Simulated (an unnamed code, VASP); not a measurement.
## Two plane-wave programs on Tl3ICl2

```
Tl I Cl
1.0
     3.93601    0.00000    0.00000
     0.00000    3.93601    0.00000
     0.00000    0.00000   12.06399
Tl I Cl
3 1 2
Cartesian
  1.9680 1.9680 2.1924
  1.9680 1.9680 6.0320
  1.9680 1.9680 9.8716
  0.0000 0.0000 0.0000
  0.0000 0.0000 4.0930
  0.0000 0.0000 7.9709
```

Change from the starting cell: species swapped into the Mg3HgAu2 type (P4/mmm, No. 123).

Alike in both runs: task relaxation of cell and atoms; functional PBE; k mesh 3 × 3 × 1; occupations gaussian, width 0.15 eV; no spin polarisation.

|  | VASP | unnamed code |
| --- | --- | --- |
| version | VASP 6.6.1 | unnamed code |
| potentials or method | VASP PAW PBE potentials, release 64 (Tl_d, I, Cl) | scalar-relativistic, plane waves, PAW |
| plane-wave cutoff (eV) | 500 | 420 |
| valence electrons in the cell | 60 | 70 |

|  | VASP | unnamed code | unnamed code less VASP |
| --- | --- | --- | --- |
| gap on the k mesh at the Fermi level, each at its own relaxed structure (eV) | 2.90 | 2.83 | -0.075 |
| relaxed volume (Å³/atom) | 33.05 | 32.26 | -0.796 |
| relaxed length of the cell vector where the two differ most in proportion (Å) | 4.037 | 4.003 | -0.0342 |

VASP's potentials hold 60 valence electrons a cell and the unnamed code's 70, so a difference there can come from the potentials and not from the codes.

The k mesh is coarse, so the values compare programs but aren't converged. Neither program's run includes spin-orbit coupling.

Run times:

|  | VASP | unnamed code |
| --- | --- | --- |
| wall time | not given | 17 s |
| run on | 1 core | 1 thread |
| processor | Intel Xeon 8259CL | Intel Xeon at 2.5 GHz (Skylake/Cascade Lake) |
| launch command | `mpirun -np 1 vasp_std > vasp.out` | `dft run input.yaml --threads 1 --pin off --max-ram 2560MiB --backend cpu --events-out ev --progress --plain --runs-dir out` |

Each run was timed once on a shared host, so it is rough. The unnamed code's time covers its whole relaxation, of 3 steps. The unnamed code was a development build. These times show the scale of the cost.
